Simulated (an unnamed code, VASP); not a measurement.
AlSe2 in VASP and in the unnamed code

```
CELL_PARAMETERS angstrom
2.37405 4.11197 0.00000
-2.37405 4.11197 0.00000
0.00000 0.00000 3.29939
ATOMIC_POSITIONS crystal
Al 0.00000 0.00000 0.00000
Se 0.33333 0.33333 0.50000
Se 0.66667 0.66667 0.50000
```

Alike in both runs: functional r2SCAN; k mesh 5 × 5 × 4; occupations gaussian, width 0.0664 eV; no spin polarisation.

The unnamed code relaxed the structure, and its values are those at the end. VASP's run is a single point on that final structure, the one shown.

|  | VASP | unnamed code |
| --- | --- | --- |
| version | VASP 6.6.1 | unnamed code |
| potentials or method | VASP PAW PBE potentials, release 64 (Al, Se) | PAW plane waves |
| plane-wave cutoff (eV) | 520 | 500 |
| valence electrons in the cell | 15 | 35 |

|  | VASP | unnamed code | unnamed code less VASP |
| --- | --- | --- | --- |
| gap on the k mesh at the Fermi level (eV) | none | none | - |
| pressure (GPa) | -0.1 | 0.0 | +0.11 |

VASP's potentials were made for PBE, not for r2SCAN. A gap of «none» marks a metal or a gap that the smearing closes. VASP's potentials hold 15 valence electrons a cell and the unnamed code's 35, so a difference there can come from the potentials and not from the codes. The unnamed code's warnings: structure snapped to symmetry.

The k mesh is coarse, so the values compare programs but aren't converged.

Time and hardware:

- unnamed code: 58 s of wall time on 1 thread of an Arm Neoverse V2, started by `dft run input.yaml --threads 1 --pin off --max-ram 2560MiB --backend cpu --events-out ev --progress --plain --runs-dir out`.

Each time is that of a single run on a host shared with other jobs, which can slow it. The unnamed code's time covers its whole relaxation, of 15 steps. The unnamed code was a development build. These times show the scale of the cost.
